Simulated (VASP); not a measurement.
# FeO (I4/mmm) in VASP: single point with PBE

Aim: the single point of FeO with PBE.

All numbers are computed with VASP 6.6.1; they aren't measurements. Logs are shortened: lines on timing, memory, paths and dates and some standing lists are left out, and cuts for length are marked.

## (1) The cell of the first run

It takes space group I4/mmm (No. 139, tetragonal). Conventional cell: a = 3.048 Å, b = 3.048 Å, c = 4.656 Å, α = 90.00°, β = 90.00°, γ = 90.00°. Fe (site symmetry 4/mmm) has 6 O at 2.16 to 2.33 Å within 2.9 Å. Within 2.9 Å of O (site symmetry 4/mmm) lie 6 Fe at 2.16 to 2.33 Å.

## (2) Single point, PBE, collinear spin, ferromagnetic start (strain +0.000 along x and y, +0.080 along z)

Input file INCAR:

```
SYSTEM = FeO
PREC = Accurate
ENCUT = 600
EDIFF = 1E-6
ISMEAR = 0
SIGMA = 0.15
LREAL = .FALSE.
LASPH = .TRUE.
NELM = 200
ALGO = Normal
ISIF = 2
LWAVE = .FALSE.
LCHARG = .TRUE.
ISPIN = 2
MAGMOM = 3.79 0.35
LORBIT = 11
LMAXMIX = 4
GGA = PE
LELF = .TRUE.
LVHAR = .TRUE.
NBANDS = 18
GGA_COMPAT = .FALSE.
```

Input file KPOINTS:

```
Automatic mesh
0
G
  20 20 20
  0 0 0
```

Input file POSCAR:

```
FeO
1.0
    0.0000000000      2.1554000000      2.3278320000
    2.1554000000      0.0000000000      2.3278320000
    2.1554000000      2.1554000000      0.0000000000
Fe O
1 1
Direct
    0.0000000000      0.0000000000      0.0000000000
    0.5000000000      0.5000000000      0.5000000000
```

Potentials or basis: VASP PAW PBE potentials, release 64 (Fe, O).

Launch:

```sh
$ cat potpaw_PBE.64/Fe/POTCAR potpaw_PBE.64/O/POTCAR > POTCAR
$ mpirun -np 1 vasp_std > vasp.out
```

OUTCAR:

```text
SYSTEM = FeO
   PREC = Accurate
   ENCUT = 600
   EDIFF = 1E-6
   ISMEAR = 0
   LREAL = .FALSE.
   LASPH = .TRUE.
   NELM = 200
   ISIF = 2
   ISPIN = 2
   LORBIT = 11
   GGA = PE

 ion  position               nearest neighbor table
   1  0.000  0.000  0.000-   2 2.16   2 2.16   2 2.16   2 2.16   2 2.33   2 2.33
   2  0.500  0.500  0.500-   1 2.16   1 2.16   1 2.16   1 2.16   1 2.33   1 2.33

  LATTYP: Found a body centered tetragonal cell.
 ALAT       =     3.0481959123
 C/A-ratio  =     1.5273506474

  Lattice vectors:

 A1 = (  -2.1554000000,   0.0000000000,   2.3278320000)
 A2 = (   2.1554000000,   0.0000000000,   2.3278320000)
 A3 = (   0.0000000000,   2.1554000000,  -2.3278320000)

Analysis of symmetry for initial positions (statically):
=====================================================================
 Subroutine PRICEL returns:
 Original cell was already a primitive cell.

 Routine SETGRP: Setting up the symmetry group for a
 body centered tetragonal supercell.

 Subroutine GETGRP returns: Found 16 space group operations
 (whereof 16 operations were pure point group operations)
 out of a pool of 16 trial point group operations.

The static configuration has the point symmetry D_4h.

Analysis of symmetry for dynamics (positions and initial velocities):
=====================================================================
 Subroutine PRICEL returns:
 Original cell was already a primitive cell.

 Routine SETGRP: Setting up the symmetry group for a
 body centered tetragonal supercell.

 Subroutine GETGRP returns: Found 16 space group operations
 (whereof 16 operations were pure point group operations)
 out of a pool of 16 trial point group operations.

The dynamic configuration has the point symmetry D_4h.

Analysis of structural, dynamic, and magnetic symmetry:
=====================================================================
 Subroutine PRICEL returns:
 Original cell was already a primitive cell.

 Routine SETGRP: Setting up the symmetry group for a
 body centered tetragonal supercell.

 Subroutine GETGRP returns: Found 16 space group operations
 (whereof 16 operations were pure point group operations)
 out of a pool of 16 trial point group operations.

The overall configuration has the point symmetry D_4h.

 Subroutine INISYM returns: Found 16 space group operations
 (whereof 16 operations are pure point group operations),
 and found     1 'primitive' translations

----------------------------------------------------------------------------------------

                                     Primitive cell

  volume of cell :      21.6290

  direct lattice vectors                    reciprocal lattice vectors
     0.000000000  2.155400000  2.327832000    -0.231975503  0.231975503  0.214792133
     2.155400000  0.000000000  2.327832000     0.231975503 -0.231975503  0.214792133
     2.155400000  2.155400000  0.000000000     0.231975503  0.231975503 -0.214792133

  length of vectors
     3.172467648  3.172467648  3.048195912     0.392123614  0.392123614  0.392123614

  position of ions in fractional coordinates (direct lattice)
     0.000000000  0.000000000  0.000000000
     0.500000000  0.500000000  0.500000000

  ion indices of the primitive-cell ions
   primitive index   ion index
                 1           1
                 2           2

----------------------------------------------------------------------------------------

 KPOINTS: Automatic mesh

Automatic generation of k-mesh.
 Grid dimensions read from file:
 generate k-points for:   20   20   20

 Generating k-lattice:

  Cartesian coordinates                     Fractional coordinates (reciprocal lattice)
    -0.011598775  0.011598775  0.010739607     0.050000000  0.000000000  0.000000000
     0.011598775 -0.011598775  0.010739607     0.000000000  0.050000000  0.000000000
     0.011598775  0.011598775 -0.010739607    -0.000000000 -0.000000000  0.050000000

  Length of vectors
     0.019606181  0.019606181  0.019606181

  Shift w.r.t. Gamma in fractional coordinates (k-lattice)
     0.000000000  0.000000000  0.000000000

 Subroutine IBZKPT returns following result:
 ===========================================

 Found    641 irreducible k-points:

 Following reciprocal coordinates:
            Coordinates               Weight
  0.000000  0.000000  0.000000      1.000000
  0.050000 -0.000000  0.000000      8.000000
  0.100000  0.000000  0.000000      8.000000
  0.150000  0.000000  0.000000      8.000000
  0.200000  0.000000  0.000000      8.000000
  0.250000  0.000000  0.000000      8.000000
[... 16 lines left out ...]
 -0.400000  0.050000  0.000000      8.000000
 -0.350000  0.050000  0.000000      8.000000
 [... further k-points ...]
   k-points           NKPTS =    641   k-points in BZ     NKDIM =    641   number of bands    NBANDS=     18
   number of dos      NEDOS =    301   number of ions     NIONS =      2
   total plane-waves  NPLWV =  18816
   dimension x,y,z NGX =    28 NGY =   28 NGZ =   24
   dimension x,y,z NGXF=    56 NGYF=   56 NGZF=   48
   ions per type =               1   1
   NGX,Y,Z   is equivalent  to a cutoff of  14.67, 14.67, 13.09 a.u.
   NGXF,Y,Z  is equivalent  to a cutoff of  29.35, 29.35, 26.18 a.u.
 SYSTEM =  FeO
   PREC   = accura    normal or accurate (medium, high low for compatibility)
   ISTART =      0    job   : 0-new  1-cont  2-samecut
   ICHARG =      2    charge: 1-file 2-atom 10-const
   ISPIN  =      2    spin polarized calculation?
   LNONCOLLINEAR =      F non collinear calculations
   LSORBIT =      F    spin-orbit coupling
   LASPH  =      T    aspherical Exc in radial PAW
   ENCUT  =  600.0 eV  44.10 Ry    6.64 a.u.   6.34  6.34  6.09*2*pi/ulx,y,z
   NELM   =    200;   NELMIN=  2; NELMDL= -5     # of ELM steps
   EDIFF  = 0.1E-05   stopping-criterion for ELM
   LREAL  =      F    real-space projection
   EDIFFG = 0.1E-04   stopping-criterion for IOM
   NSW    =      0    number of steps for IOM
   IBRION =     -1    ionic relax: 0-MD 1-quasi-New 2-CG
   NFREE  =      0    steps in history (QN), initial steepest desc. (CG)
   ISIF   =      2    stress and relaxation
   ISYM   =      2    0-nonsym 1-usesym 2-fastsym
   POTIM  = 0.5000    time-step for ionic-motion
   TEBEG  =    0.0;   TEEND  =   0.0 temperature during run
   PSTRESS=    0.0 pullay stress
   NELECT =      14.0000    total number of electrons
   NUPDOWN=      -1.0000    fix difference up-down
   EMIN   =  10.00;   EMAX   =-10.00  energy-range for DOS
   EFERMI =   0.00;   METHOD = LEGACY
   ISMEAR =     0;   SIGMA  =   0.15  broadening in eV -4-tet -1-fermi 0-gaus
   EFERMI_NEDOS =   21; number of points for ismear=-14 and -15
   IALGO  =     38    algorithm
   IMIX   =      4    mixing-type and parameters
     AMIX     =   0.40;   BMIX     =  1.00
     AMIX_MAG =   1.60;   BMIX_MAG =  1.00
  volume/ion in A,a.u.               =      10.81        72.98
  Fermi-wavevector in a.u.,A,eV,Ry     =   1.416136  2.676110 27.285694  2.005442
  Thomas-Fermi vector in A             =   2.537502
   LORBIT       =     11    0 simple, 1 ext, 2 COOP (PROOUT), +10 PAW based schemes
   GGA     = PE    functional components
   LHFCALC =     F    Hartree Fock is set to
   AEXX    =    0.0000 exact exchange contribution
   IVDW    =     0    specifies the selected vdW correction
   LEPSILON=     F    determine dielectric tensor
   LRPA    =     F    only Hartree local field effects (RPA)
 spin polarized calculation
 Gauss-broadening in eV      SIGMA  =   0.15
  energy-cutoff  :      600.00
  volume of cell :       21.63
 maximum number of plane-waves:       740
 NGX is ok and might be reduce to    28

 number of electron      14.0000002 magnetization       4.0009843

 Free energy of the ion-electron system (eV)
  ---------------------------------------------------
  ext. energy  EPLUGINS =         0.00000000
  ---------------------------------------------------
  free energy    TOTEN  =       -14.86406567 eV

  energy without entropy =      -14.84611992  energy(sigma->0) =      -14.85509279

 E-fermi :   5.3850     XC(G=0): -11.7359

 val. band max:        5.3845280880   @ k =   0.3000   0.2000   0.1000
 cond. band min:       5.3857380722   @ k =   0.4500   0.0500   0.1000
 fundamental gap:      0.0012099842
 Fermi energy:         5.3849519959

 spin component 1

 k-point     1 :       0.0000    0.0000    0.0000
  band No.  band energies     occupation
      1     -14.7714      1.00000
      2       1.4064      1.00000
      3       1.5847      1.00000
      4       1.6986      1.00000
      5       1.6986      1.00000
      6       1.7715      1.00000
[... 10 lines left out ...]
     17      25.5954      0.00000
     18      26.6643      0.00000
[... 463 lines left out ...]
 k-point    24 :      -0.3500    0.0500    0.0000
  band No.  band energies     occupation
      1     -13.9368      1.00000
      2      -2.2941      1.00000
      3      -0.7677      1.00000
      4      -0.5421      1.00000
      5       2.1507      1.00000
      6       2.1957      1.00000
[... 10 lines left out ...]
     17      29.2589      0.00000
     18      31.9073      0.00000

 [... further k-points ...]

 spin component 2

 k-point     1 :       0.0000    0.0000    0.0000
  band No.  band energies     occupation
      1     -14.2553      1.00000
      2       2.2786      1.00000
      3       2.2786      1.00000
      4       2.5129      1.00000
      5       4.5774      1.00000
      6       4.8548      1.00000
[... 10 lines left out ...]
     17      27.1513      0.00000
     18      27.7271      0.00000
[... 463 lines left out ...]
 k-point    24 :      -0.3500    0.0500    0.0000
  band No.  band energies     occupation
      1     -13.4093      1.00000
      2      -1.5372      1.00000
      3       0.7260      1.00000
      4       0.8904      1.00000
      5       5.4936      0.15282
      6       5.5823      0.03139
[... 10 lines left out ...]
     17      29.7397      0.00000
     18      32.5845      0.00000

 [... further k-points ...]

------------------------ aborting loop because EDIFF is reached ----------------------------------------

  FORCE on cell =-STRESS in cart. coord.  units (eV):
  Direction    XX          YY          ZZ          XY          YZ          ZX
  --------------------------------------------------------------------------------------
  -------------------------------------------------------------------------------------
  Total       -1.3102550     -1.3102550     -1.7577272      0.0000000      0.0000000     -0.0000000
  in kB      -97.0574786    -97.0574786   -130.2041041      0.0000000      0.0000000     -0.0000000
  external PRESSURE =    -108.1063538 kB  Pullay stress =       0.0000000 kB

 VOLUME and BASIS-vectors are now :
 -----------------------------------------------------------------------------
  energy-cutoff  :      600.00
  volume of cell :       21.63
      direct lattice vectors                 reciprocal lattice vectors
     0.000000000  2.155400000  2.327832000    -0.231975503  0.231975503  0.214792133
     2.155400000  0.000000000  2.327832000     0.231975503 -0.231975503  0.214792133
     2.155400000  2.155400000  0.000000000     0.231975503  0.231975503 -0.214792133

 POSITION                                       TOTAL-FORCE (eV/Angst)
 -----------------------------------------------------------------------------------
      0.00000      0.00000      0.00000         0.000000      0.000000      0.000000
      2.15540      2.15540      2.32783        -0.000000     -0.000000      0.000000
 -----------------------------------------------------------------------------------
    total drift:                                0.000000      0.000000      0.000000

  FREE ENERGIE OF THE ION-ELECTRON SYSTEM (eV)
  ---------------------------------------------------
  free  energy   TOTEN  =       -14.8640656663 eV

  energy  without entropy=      -14.8461199195  energy(sigma->0) =      -14.85509279

 total charge

# of ion       s       p       d       tot
------------------------------------------
    1        0.273   0.317   6.044   6.635
    2        1.554   3.403   0.000   4.957
--------------------------------------------------
tot          1.827   3.720   6.044  11.592

 magnetization (x)

# of ion       s       p       d       tot
------------------------------------------
    1        0.028   0.019   3.575   3.623
    2        0.027   0.265   0.000   0.292
--------------------------------------------------
tot          0.055   0.284   3.575   3.914
```

Run time: 12 min. Hardware: 1 thread of Oxide Virtual Turin-like, shared host; peak memory 0.51 GiB.

What came out:

- Free energy: -14.8641 eV
- Pressure: -10.8 GPa
- Band gap on the k mesh: zero (filled and empty bands overlap)
- Net moment: 4.00 μB per cell
- Site moments: Fe +3.62; O +0.29 μB
- Valence electrons inside the program's atomic spheres: Fe 6.63; O 4.96

Caveat: the cell differs from its parent crystal (strain +0.000 along x and y, +0.080 along z); the cell stands under tension; a cell with one magnetic atom can't hold antiferromagnetic order, which such compounds often take; semilocal functionals often make such compounds metallic where correlation or magnetic order opens a gap, which also shifts bond lengths.
